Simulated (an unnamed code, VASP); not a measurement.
**Cu3Ni2: VASP beside the unnamed code**

```
CELL_PARAMETERS angstrom
2.51823 0.00000 0.00000
-1.25911 2.18085 0.00000
0.00000 0.00000 20.86102
ATOMIC_POSITIONS crystal
Cu 0.33333 0.66667 0.94905
Cu 0.33333 0.66667 0.55095
Cu 0.33333 0.66667 0.75000
Cu 0.66667 0.33333 0.05095
Cu 0.66667 0.33333 0.25000
Cu 0.66667 0.33333 0.44905
Ni 0.33333 0.66667 0.15034
Ni 0.33333 0.66667 0.34966
Ni 0.66667 0.33333 0.65034
Ni 0.66667 0.33333 0.84966
```

Alike in both runs: task single point; functional PBE; k mesh 6 × 6 × 1; occupations gaussian, width 0.1 eV; collinear spin.

|  | VASP | unnamed code |
| --- | --- | --- |
| version | VASP 6.6.1 | unnamed code |
| potentials or method | VASP PAW PBE potentials, release 64 (Cu, Ni) | scalar-relativistic, plane waves, PAW |
| plane-wave cutoff (eV) | 520 | 420 |
| valence electrons in the cell | 106 | 186 |

```csv
,VASP,unnamed code,unnamed code less VASP
gap on the k mesh at the Fermi level (eV),none,none,-
pressure (GPa),0.2,-0.1,-0.33
"traceless stress, the component that is largest in VASP (GPa)",-0.09,-0.01,+0.074
rms of the force components (eV/Å),0.044,0.040,-0.0043
net moment per atom (μB),0.00,0.00,0.000
```

Atom by atom the forces differ by 0.005 eV/Å (rms over components). A gap of «none» marks a metal or a gap that the smearing closes. VASP's potentials hold 106 valence electrons a cell and the unnamed code's 186, so a difference there can come from the potentials and not from the codes. The unnamed code's warnings: seeded moment not kept.

The k mesh is coarse, so the values compare programs but aren't converged.

Cost of the runs:

- unnamed code: 11 s of wall time on 4 threads of an Arm Neoverse V1, started by `dft run input.yaml --threads 4 --pin off --max-ram 8192MiB --backend cpu --events-out ev --progress --plain --runs-dir out`.

Each run was timed once on a host shared with other jobs, which can slow it. A time includes anything else that the run computed. The unnamed code was a development build.
